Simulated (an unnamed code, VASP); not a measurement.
WS2: VASP beside the unnamed code

The input POSCAR:

```
WS2
1.0
    3.1835163552      0.0000000000      0.0000000000
   -1.5917581776      2.7570060369      0.0000000000
    0.0000000000      0.0000000000     16.9505778900
W S
1 2
Direct
    0.0000000000      0.0000000000      0.0000000000
    0.3333333333      0.6666666667      0.0920005100
    0.3333333333      0.6666666667      0.9079994900
```

The input INCAR.step1:

```
SYSTEM = WS2
PREC = Accurate ; ENCUT = 520
EDIFF = 1E-5 ; ISMEAR = -1
SIGMA = 0.05 ; LREAL = .FALSE.
LASPH = .TRUE. ; NELM = 100
ALGO = Normal ; ISIF = 2
LWAVE = .TRUE. ; LCHARG = .FALSE.
GGA = PE ; NBANDS = 20
```

Contents of INCAR.step2:

```
SYSTEM = WS2
PREC = Accurate ; ENCUT = 520
EDIFF = 1E-7 ; ISMEAR = -1
SIGMA = 0.05 ; LREAL = .FALSE.
LASPH = .TRUE. ; NELM = 100
ALGO = Normal ; ISIF = 2
LWAVE = .FALSE. ; LCHARG = .FALSE.
GGA = PE ; LHFCALC = .TRUE.
AEXX = 0.25 ; PRECFOCK = Normal
ISTART = 1 ; NBANDS = 20
```

KPOINTS

```
regular mesh
0
G
  6 6 2
  0 0 0
```

The input input:

```
crystal:
  lattice:
    - [3.1835163552, 0.0, 0.0]
    - [-1.5917581776, 2.7570060369, 0.0]
    - [0.0, 0.0, 16.95057789]
  atoms:
    - { symbol: W, position: [0.0, 0.0, 0.0] }
    - { symbol: S, position: [0.3333333333, 0.6666666667, 0.09200051] }
    - { symbol: S, position: [0.3333333333, 0.6666666667, 0.90799949] }
hamiltonian:
  xc: pbe0
  pseudopotentials: { kind: paw }
kpoints:
  mp_grid: { grid: [6, 6, 2] }
  band_path:
    path:
      - [[0.0, 0.0, 0.0], [0.5, 0.0, 0.0], [0.3333333333, 0.3333333333, 0.0], [0.0, 0.0, 0.0], [0.0, 0.0, 0.5], [0.5, 0.0, 0.5], [0.3333333333, 0.3333333333, 0.5], [0.0, 0.0, 0.5]]
      - [[0.5, 0.0, 0.5], [0.5, 0.0, 0.0]]
      - [[0.3333333333, 0.3333333333, 0.0], [0.3333333333, 0.3333333333, 0.5]]
    npoints: 4
scf:
  occupations: { method: fermi_dirac, width: 0.05 }
  n_extra_bands: 7
output:
  forces: true
  stress: true
  eigenvalues: true
  fatbands: false
  write_density: true
  write_potential: true
  elf: true
  volumetric_format: npy
```

Alike in both runs: functional PBE0; k mesh 6 × 6 × 2; occupations fermi-dirac, width 0.05 eV; no spin polarisation.

|  | VASP | unnamed code |
| --- | --- | --- |
| version | VASP 6.6.1 | unnamed code |
| potentials or method | VASP PAW PBE potentials, release 64 (W_sv, S) | unnamed-code PAW |
| plane-wave cutoff (eV) | 520 | 420 |
| valence electrons in the cell | 26 | 26 |
| task | single point | band structure |

|  | VASP | unnamed code | unnamed code less VASP |
| --- | --- | --- | --- |
| gap on the k mesh at the Fermi level (eV) | 2.97 | 2.94 | -0.032 |
| least direct gap on the mesh (eV) | 2.97 | 2.94 | -0.032 |
| rms of the force components (eV/Å) | 0.124 | 0.098 | -0.0256 |

Atom by atom the forces differ by 0.026 eV/Å (rms over components).

Neither program's run includes spin-orbit coupling.

How long it took:

- unnamed code: 52 s of wall time on 1 NVIDIA H100 GPU, with 2 threads of an AMD EPYC 7R13 (Zen 3).

Each run was timed once on a host shared with other jobs, which can slow it. A run may also have computed things that aren't shown. The unnamed code was a development build.
